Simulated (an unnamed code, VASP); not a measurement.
## One calculation of MnO, two programs

```
CELL_PARAMETERS angstrom
0.00000 2.22391 2.22391
2.22391 0.00000 2.22391
2.22391 2.22391 0.00000
ATOMIC_POSITIONS crystal
Mn 0.00000 0.00000 0.00000
O 0.50000 0.50000 0.50000
```

Alike in both runs: task relaxation of cell and atoms; functional revPBE; dispersion D4; k mesh 10 × 10 × 10; occupations fermi-dirac, width 0.05 eV; collinear spin.

```csv
,VASP,unnamed code
version,VASP 6.6.1,unnamed code
potentials or method,"VASP PAW PBE potentials, release 64 (Mn_pv, O), cutoff 600 eV","all-electron LAPW, scalar-relativistic"
```

VASP gave:

```
net moment per atom (μB)                                                      : 2.40
size of the moment on the site where the two differ most (μB)                 : 4.36
relaxed volume (Å³/atom)                                                      : 10.82
relaxed length of the cell vector where the two differ most in proportion (Å) : 3.128
```

Q: Estimate the unnamed code's values.

A: net moment per atom (μB): 2.40; size of the moment on the site where the two differ most (μB): 4.31; relaxed volume (Å³/atom): 10.82; relaxed length of the cell vector where the two differ most in proportion (Å): 3.128.

VASP's potentials were made for PBE, not for revPBE. Site moments also hang on the region over which each program counts them. The unnamed code ran all-electron here, and VASP with PAW potentials.

Cost of the runs:

- unnamed code: 23 s of wall time on 2 threads of an Arm Neoverse V2, started by `dft run input.yaml --threads 2 --pin off --max-ram 6144MiB --backend cpu --events-out ev --progress --plain --runs-dir out`.

Each time is that of a single run on a host shared with other jobs, which can slow it. The unnamed code's time covers its whole relaxation, of 4 steps. The unnamed code was a development build. These times show the scale of the cost.
